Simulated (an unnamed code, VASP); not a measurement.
# Zr in VASP and in the unnamed code

```
Zr
1.0
    -1.79094    1.79094    1.79094
     1.79094   -1.79094    1.79094
     1.79094    1.79094   -1.79094
Zr
1
Direct
  0.00000 0.00000 0.00000
```

Alike in both runs: functional r2SCAN; k mesh 16 × 16 × 16; occupations gaussian, width 0.1 eV; no spin polarisation.

The unnamed code relaxed the structure, and its values are those at the end. VASP's run is a single point on that final structure, the one shown.

|  | VASP | unnamed code |
| --- | --- | --- |
| version | VASP 6.6.1 | unnamed code |
| potentials or method | VASP PAW PBE potentials, release 64 (Zr_sv) | scalar-relativistic, plane waves, PAW |
| plane-wave cutoff (eV) | 520 | 500 |
| valence electrons in the cell | 12 | 12 |

|  | VASP | unnamed code | unnamed code less VASP |
| --- | --- | --- | --- |
| gap on the k mesh at the Fermi level (eV) | none | none | - |
| pressure (GPa) | 0.0 | 0.0 | -0.03 |

VASP's potentials were made for PBE, not for r2SCAN. A gap of «none» marks a metal or a gap that the smearing closes. The functional is the same, so the differences come from potentials, cutoffs and numerics.

Cost of the runs:

|  | VASP | unnamed code |
| --- | --- | --- |
| wall time | not given | 30 s |
| run on | 1 core | 1 thread |
| processor | Intel Xeon 8259CL | not recorded |
| launch command | `mpirun -np 1 vasp_std > vasp.out` | `dft run input.yaml --threads 1 --pin off --max-ram 1331MiB --backend cpu --events-out ev --progress --plain --runs-dir out` |

Each time is that of a single run on a shared host, so it is rough. The unnamed code's time covers its whole relaxation, of 4 steps. The unnamed code was a development build.
